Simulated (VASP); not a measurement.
# In3Cu (Pm-3m) in VASP: notebook

The runs below take In3Cu through single point, with PBE.

Everything below comes from runs of VASP 6.6.1. Logs are shortened: lines on timing, memory, paths and dates and some standing lists are left out, and cuts for length are marked.

## 1. The cell of the first run

Symmetry: Pm-3m, No. 221, cubic system. Conventional cell: a = 4.483 Å, b = 4.483 Å, c = 4.483 Å, α = 90.00°, β = 90.00°, γ = 90.00°. Within 4.2 Å of In (site symmetry 4/mmm) lie 8 In at 3.17 Å and 4 Cu at 3.17 Å. Within 4.2 Å of Cu (site symmetry m-3m) lie 12 In at 3.17 Å.

## 2. Single point, PBE

File INCAR:

```
  PREC = Accurate
  ENCUT = 600
  EDIFF = 1E-6
  ISMEAR = -5
  SIGMA = 0.1
  LREAL = F
  LASPH = T
  NELM = 120
  ALGO = Normal
  ISIF = 2
  LWAVE = F
  LCHARG = F
  GGA = PE
  NBANDS = 33
  GGA_COMPAT = F
```

File KPOINTS:

```
regular mesh
0
Gamma
  4 4 4
```

File POSCAR:

```
In3Cu
1.0
    4.4827670000      0.0000000000      0.0000000000
    0.0000000000      4.4827670000      0.0000000000
    0.0000000000      0.0000000000      4.4827670000
In Cu
3 1
Direct
    0.0000000000      0.5000000000      0.5000000000
    0.5000000000      0.0000000000      0.5000000000
    0.5000000000      0.5000000000      0.0000000000
    0.0000000000      0.0000000000      0.0000000000
```

Potentials or basis: VASP PAW PBE potentials, release 64 (In_d, Cu).

Started as:

```bash
cat potpaw_PBE.64/In_d/POTCAR potpaw_PBE.64/Cu/POTCAR > POTCAR
mpirun -np 1 vasp_std > vasp.out
```

OUTCAR:

```text
PREC = Accurate
   ENCUT = 600
   EDIFF = 1E-6
   ISMEAR = -5
   LREAL = F
   LASPH = T
   NELM = 120
   ISIF = 2
   GGA = PE

 ion  position               nearest neighbor table
   1  0.000  0.500  0.500-   2 3.17   3 3.17   4 3.17   3 3.17   4 3.17   2 3.17   4 3.17   4 3.17
                             2 3.17   3 3.17   3 3.17   2 3.17
   2  0.500  0.000  0.500-   1 3.17   3 3.17   4 3.17   3 3.17   4 3.17   1 3.17   3 3.17   3 3.17
                             1 3.17   4 3.17   4 3.17   1 3.17
   3  0.500  0.500  0.000-   1 3.17   2 3.17   4 3.17   1 3.17   2 3.17   2 3.17   4 3.17   2 3.17
                             1 3.17   4 3.17   1 3.17   4 3.17
   4  0.000  0.000  0.000-   1 3.17   2 3.17   3 3.17   1 3.17   2 3.17   1 3.17   3 3.17   1 3.17
                             2 3.17   3 3.17   2 3.17   3 3.17

  LATTYP: Found a simple cubic cell.
 ALAT       =     4.4827670000

  Lattice vectors:

 A1 = (   4.4827670000,   0.0000000000,   0.0000000000)
 A2 = (   0.0000000000,   4.4827670000,   0.0000000000)
 A3 = (   0.0000000000,   0.0000000000,   4.4827670000)

Analysis of symmetry for initial positions (statically):
=====================================================================
 Subroutine PRICEL returns:
 Original cell was already a primitive cell.

 Routine SETGRP: Setting up the symmetry group for a
 simple cubic supercell.

 Subroutine GETGRP returns: Found 48 space group operations
 (whereof 48 operations were pure point group operations)
 out of a pool of 48 trial point group operations.

The static configuration has the point symmetry O_h .

Analysis of symmetry for dynamics (positions and initial velocities):
=====================================================================
 Subroutine PRICEL returns:
 Original cell was already a primitive cell.

 Routine SETGRP: Setting up the symmetry group for a
 simple cubic supercell.

 Subroutine GETGRP returns: Found 48 space group operations
 (whereof 48 operations were pure point group operations)
 out of a pool of 48 trial point group operations.

The dynamic configuration has the point symmetry O_h .

 Subroutine INISYM returns: Found 48 space group operations
 (whereof 48 operations are pure point group operations),
 and found     1 'primitive' translations

----------------------------------------------------------------------------------------

                                     Primitive cell

  volume of cell :      90.0821

  direct lattice vectors                    reciprocal lattice vectors
     4.482767000  0.000000000  0.000000000     0.223076506  0.000000000  0.000000000
[... 82 lines left out ...]
   NFREE  =      0    steps in history (QN), initial steepest desc. (CG)
   ISIF   =      2    stress and relaxation
   ISYM   =      2    0-nonsym 1-usesym 2-fastsym
   POTIM  = 0.5000    time-step for ionic-motion
   TEBEG  =    0.0;   TEEND  =   0.0 temperature during run
   PSTRESS=    0.0 pullay stress
   NELECT =      50.0000    total number of electrons
   NUPDOWN=      -1.0000    fix difference up-down
   EMIN   =  10.00;   EMAX   =-10.00  energy-range for DOS
   EFERMI =   0.00;   METHOD = LEGACY
   ISMEAR =    -5;   SIGMA  =   0.10  broadening in eV -4-tet -1-fermi 0-gaus
   EFERMI_NEDOS =   21; number of points for ismear=-14 and -15
   IALGO  =     38    algorithm
   IMIX   =      4    mixing-type and parameters
     AMIX     =   0.40;   BMIX     =  1.00
     AMIX_MAG =   1.60;   BMIX_MAG =  1.00
  volume/ion in A,a.u.               =      22.52       151.98
  Fermi-wavevector in a.u.,A,eV,Ry     =   1.345402  2.542441 24.627987  1.810106
  Thomas-Fermi vector in A             =   2.473318
   LORBIT       =      0    0 simple, 1 ext, 2 COOP (PROOUT), +10 PAW based schemes
   GGA     = PE    functional components
   LHFCALC =     F    Hartree Fock is set to
   AEXX    =    0.0000 exact exchange contribution
   IVDW    =     0    specifies the selected vdW correction
   LEPSILON=     F    determine dielectric tensor
   LRPA    =     F    only Hartree local field effects (RPA)
 non-spin polarized calculation
 Fermi weights with tetrahedron method with Bloechl corrections
  energy-cutoff  :      600.00
  volume of cell :       90.08
 maximum number of plane-waves:      3024
 NGX is ok and might be reduce to    36

 number of electron      50.0000054 magnetization

 Free energy of the ion-electron system (eV)
  ---------------------------------------------------
  ext. energy  EPLUGINS =         0.00000000
  ---------------------------------------------------
  free energy    TOTEN  =       -10.63997231 eV

  energy without entropy =      -10.63997231  energy(sigma->0) =      -10.63997231

 E-fermi :   7.6251     XC(G=0): -10.6179

 val. band max:        8.0456340574   @ k =   0.5000   0.0000   0.0000
 cond. band min:       6.3720916493   @ k =   0.5000   0.5000   0.5000
 fundamental gap:     -1.6735424081
 Fermi energy:         7.6250625515

 k-point     1 :       0.0000    0.0000    0.0000
  band No.  band energies     occupation
      1      -7.3584      2.00000
      2      -7.3382      2.00000
      3      -7.3382      2.00000
      4      -7.3382      2.00000
      5      -7.1072      2.00000
      6      -7.1072      2.00000
[... 349 lines left out ...]
     32      17.9578      0.00000
     33      17.9579      0.00000

------------------------ aborting loop because EDIFF is reached ----------------------------------------

  FORCE on cell =-STRESS in cart. coord.  units (eV):
  Direction    XX          YY          ZZ          XY          YZ          ZX
  --------------------------------------------------------------------------------------
  -------------------------------------------------------------------------------------
  Total        0.6810734      0.6810734      0.6810734      0.0000000     -0.0000000      0.0000000
  in kB       12.1133978     12.1133978     12.1133978      0.0000000     -0.0000000      0.0000000
  external PRESSURE =      12.1133978 kB  Pullay stress =       0.0000000 kB

 VOLUME and BASIS-vectors are now :
 -----------------------------------------------------------------------------
  energy-cutoff  :      600.00
  volume of cell :       90.08
      direct lattice vectors                 reciprocal lattice vectors
     4.482767000  0.000000000  0.000000000     0.223076506  0.000000000  0.000000000
     0.000000000  4.482767000  0.000000000     0.000000000  0.223076506  0.000000000
     0.000000000  0.000000000  4.482767000     0.000000000  0.000000000  0.223076506

 POSITION                                       TOTAL-FORCE (eV/Angst)
 -----------------------------------------------------------------------------------
      0.00000      2.24138      2.24138         0.000000      0.000000      0.000000
      2.24138      0.00000      2.24138         0.000000      0.000000      0.000000
      2.24138      2.24138      0.00000         0.000000      0.000000      0.000000
      0.00000      0.00000      0.00000         0.000000      0.000000      0.000000
 -----------------------------------------------------------------------------------
    total drift:                                0.000000      0.000000      0.000000

  FREE ENERGIE OF THE ION-ELECTRON SYSTEM (eV)
  ---------------------------------------------------
  free  energy   TOTEN  =       -10.6399723063 eV

  energy  without entropy=      -10.6399723063  energy(sigma->0) =      -10.63997231
```

It took 33 s on 1 thread of Intel Xeon (Emerald Rapids), shared host; peak memory 0.22 GiB.

What came out:

- Free energy: -10.6400 eV
- Pressure: 1.2 GPa
- Band gap on the k mesh: zero (bands 25 and 26 overlap by 4.17 eV)

Levels at points of the mesh, in eV from the Fermi level:
| k point | band 21 | band 22 | band 23 | band 24 | band 25 | band 26 | band 27 | band 28 | band 29 | band 30 |
| --- | --- | --- | --- | --- | --- | --- | --- | --- | --- | --- |
| (0.00, 0.00, 0.00) | -2.52 | -1.86 | -1.86 | -1.86 | -0.77 | -0.77 | 0.49 | 5.04 | 5.04 | 5.04 |
| (0.50, 0.00, 0.00) | -2.53 | -2.50 | -0.71 | 0.42 | 0.42 | 0.94 | 1.08 | 1.08 | 2.24 | 2.50 |
| (0.50, 0.50, 0.00) | -2.71 | -2.49 | -2.40 | -2.29 | 2.21 | 2.25 | 2.88 | 2.88 | 2.95 | 2.95 |
| (0.50, 0.50, 0.50) | -2.92 | -2.92 | -2.46 | -2.46 | -1.96 | -1.96 | -1.96 | -1.25 | 9.68 | 9.68 |

Caveat: spin-orbit coupling is left out, which moves the levels of the heavy elements; tetrahedron occupations give inexact forces and stress in metals.

## 3. Single point, PBE, non-collinear spin, zero start, spin-orbit coupling

File INCAR:

```
ALGO = Normal
EDIFF = 1E-6
ENCUT = 600
GGA = PE
GGA_COMPAT = F
ISIF = 2
ISMEAR = 0
LASPH = T
LCHARG = F
LMAXMIX = 4
LORBIT = 11
LORBMOM = T
LREAL = F
LSORBIT = T
LWAVE = F
MAGMOM = 0 0 0 0 0 0 0 0 0 0 0 0
NBANDS = 64
NELM = 200
PREC = Accurate
SIGMA = 0.1
```

File KPOINTS:

```
k-points
0
Gamma
  4 4 4
```

File POSCAR:

```
In3Cu
1.0
    4.4827670000      0.0000000000      0.0000000000
    0.0000000000      4.4827670000      0.0000000000
    0.0000000000      0.0000000000      4.4827670000
In Cu
3 1
Direct
    0.0920000000      1.4230000000      0.9940000000
    0.5920000000      0.9230000000      0.9940000000
    0.5920000000      1.4230000000      0.4940000000
    0.0920000000      0.9230000000      0.4940000000
```

Potentials or basis: VASP PAW PBE potentials, release 64 (In_d, Cu).

Started as:

```bash
cat potpaw_PBE.64/In_d/POTCAR potpaw_PBE.64/Cu/POTCAR > POTCAR
mpirun -np 1 vasp_ncl > vasp.out
```

Run time: 4.2 min. Hardware: 1 thread of Intel Xeon 8481C, shared host; peak memory 0.44 GiB.

Results (log left out):

* Free energy: -10.8492 eV
* Pressure: 1.1 GPa
* Net moment: 0.00 μB per cell
* Valence electrons inside the program's atomic spheres: In 11.38; Cu 9.78

Moments on the atoms (μB; x, y, z):
```
In  0.00 0.00 0.00
In  0.00 0.00 0.00
In  0.00 0.00 0.00
Cu  0.00 0.00 0.00
```
